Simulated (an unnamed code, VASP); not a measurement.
# One calculation of Zr3SnSe, two programs

The input INCAR:

```
  PREC = Accurate
  ENCUT = 600
  EDIFF = 1E-7
  ISMEAR = 0
  SIGMA = 0.1
  LREAL = False
  LASPH = True
  NELM = 100
  ALGO = Normal
  ISIF = 3
  LWAVE = False
  LCHARG = False
  GGA = PE
  IBRION = 2
  NSW = 90
  EDIFFG = -0.04
```

Contents of KPOINTS:

```
Automatic mesh
0
Gamma
  4 4 4
```

The input POSCAR:

```
Zr3SnSe
1.0
    4.2968050400      0.0000000000      0.0000000000
    0.0000000000      4.2968050400      0.0000000000
    0.0000000000      0.0000000000      5.4461805300
Zr Sn Se
3 1 1
Direct
    0.5000000000      0.5000000000      0.1201000000
    0.0000000000      0.5000000000      0.5209000100
    0.5000000000      0.0000000000      0.5209000100
    0.0000000000      0.0000000000      0.0000000000
    0.5000000000      0.5000000000      0.6800000100
```

Input for the unnamed code:

```yaml
crystal:
  lattice:
    - [4.29680504, 0.0, 0.0]
    - [0.0, 4.29680504, 0.0]
    - [0.0, 0.0, 5.44618053]
  atoms:
    - { symbol: Zr, position: [0.5, 0.5, 0.1201] }
    - { symbol: Zr, position: [0.0, 0.5, 0.52090001] }
    - { symbol: Zr, position: [0.5, 0.0, 0.52090001] }
    - { symbol: Sn, position: [0.0, 0.0, 0.0] }
    - { symbol: Se, position: [0.5, 0.5, 0.68000001] }
basis:
  ecutwfc: 420
kpoints:
  mp_grid: { grid: [4, 4, 4] }
hamiltonian:
  xc: pbe
scf:
  occupations: { method: gaussian, width: 0.1 }
  lower_state_search: "off"
output:
  forces: true
  stress: true
  eigenvalues: true
relax:
  adjacent_minimum: "off"
  f_tol: 0.04
  max_steps: 70
  cell: { stress_tol: 0.4 }
```

Change from the starting cell: species swapped into the CeBPt3 type (P4mm, No. 99).

Alike in both runs: task relaxation of cell and atoms; functional PBE; k mesh 4 × 4 × 4; occupations gaussian, width 0.1 eV; no spin polarisation.

|  | VASP | unnamed code |
| --- | --- | --- |
| version | VASP 6.6.1 | unnamed code |
| potentials or method | VASP PAW PBE potentials, release 64 (Zr_sv, Sn_d, Se) | scalar-relativistic, plane waves, PAW |
| plane-wave cutoff (eV) | 600 | 420 |
| valence electrons in the cell | 56 | 66 |

```csv
,VASP,unnamed code,unnamed code less VASP
"gap on the k mesh at the Fermi level, each at its own relaxed structure (eV)",none,none,-
relaxed volume (Å³/atom),25.69,25.64,-0.046
relaxed length of the cell vector where the two differ most in proportion (Å),4.208,4.205,-0.0033
```

A gap of «none» marks a metal or a gap that the smearing closes. VASP's potentials hold 56 valence electrons a cell and the unnamed code's 66, so a difference there can come from the potentials and not from the codes.

The k mesh is coarse, so the values compare programs but aren't converged. Noted on VASP's run: the volume moved by over 15 %.

How long it took:

- unnamed code: 229 s of wall time on 1 thread of an Intel Xeon at 2.7 GHz, started by `dft run input.yaml --threads 1 --pin off --max-ram 2560MiB --backend cpu --events-out ev --progress --plain --runs-dir out`.

Each run was timed once on a host shared with other jobs, which can slow it. The unnamed code's time covers its whole relaxation, of 18 steps. The unnamed code was a development build. These times show the scale of the cost.
